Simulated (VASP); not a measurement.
AlGa3Sb2:

```xyz
6
Lattice="4.2996 0.0000 0.0000 -2.1498 3.7236 0.0000 0.0000 0.0000 8.8243" Properties=species:S:1:pos:R:3 pbc="T T T"
Al    0.0000    2.4824    5.1352
Ga    2.1498    1.2412    3.7732
Ga    2.1498    1.2412    0.7515
Ga    0.0000    2.4824    8.1801
Sb    0.0000    0.0000    6.4658
Sb    0.0000    0.0000    2.1671
```

The cell was built from a structure type or drawn by symmetry, and may not be a known phase.

```yaml
Program: VASP 6.6.1
Task: relaxation of cell and atoms
Functional: PBE
Potentials_or_basis: VASP PAW PBE potentials, release 64 (Al, Ga_d, Sb)
Cutoff: 500 eV
k_mesh: 12 × 12 × 4
Occupations: gaussian, width 0.1 eV
Spin: no spin polarisation
```

At the start: pressure -0.0 GPa; volume 23.55 Å³/atom.

Task: How do energy, volume and symmetry change on relaxing?

Result: Over 14 steps the energy falls by 24.8 meV/atom and the volume is 23.64 Å³/atom (+0.4 %); space group P3m1 (No. 156, to 0.1 Å) before and after.

Step by step:
```
step  energy change (eV)  largest force (eV/Å)  pressure (GPa)  volume (Å³)
   1              0.0000                0.2350           -0.03       141.27
   2             -0.0652                0.1485           -0.06       141.14
   3             -0.1144                0.1869           -0.02       140.70
   4             -0.1176                0.2144            0.02       140.55
   5             -0.1183                0.2403            0.06       140.38
   6             -0.1300                0.1938            0.04       140.62
   7             -0.1464                0.0766            0.06       141.20
   8             -0.1475                0.0362            0.09       141.39
   9             -0.1485                0.0185           -0.18       142.11
  10             -0.1486                0.0211           -0.15       142.06
  11             -0.1487                0.0254            0.13       141.35
  12             -0.1489                0.0138            0.00       141.67
  13             -0.1489                0.0126            0.03       141.66
  14             -0.1489                0.0090           -0.06       141.85
```

Final structure:
```
Al Ga Sb
1.0
     4.12541    0.00000    0.00000
    -2.06270    3.57271    0.00000
     0.00000    0.00000    9.62412
Al Ga Sb
1 3 2
Direct
  0.33333 0.66667 0.58570
  0.66667 0.33333 0.42108
  0.66667 0.33333 0.08381
  0.33333 0.66667 0.91931
  0.00000 0.00000 0.74021
  0.00000 0.00000 0.24989
```

Time and hardware: the PBE cell relaxation behind this (6 atoms in its input) took 26 min on one MPI rank of Intel Xeon Platinum 8559C (Emerald Rapids). The command was `mpirun -np 1 vasp_std > vasp.out`. The host was shared with other jobs.
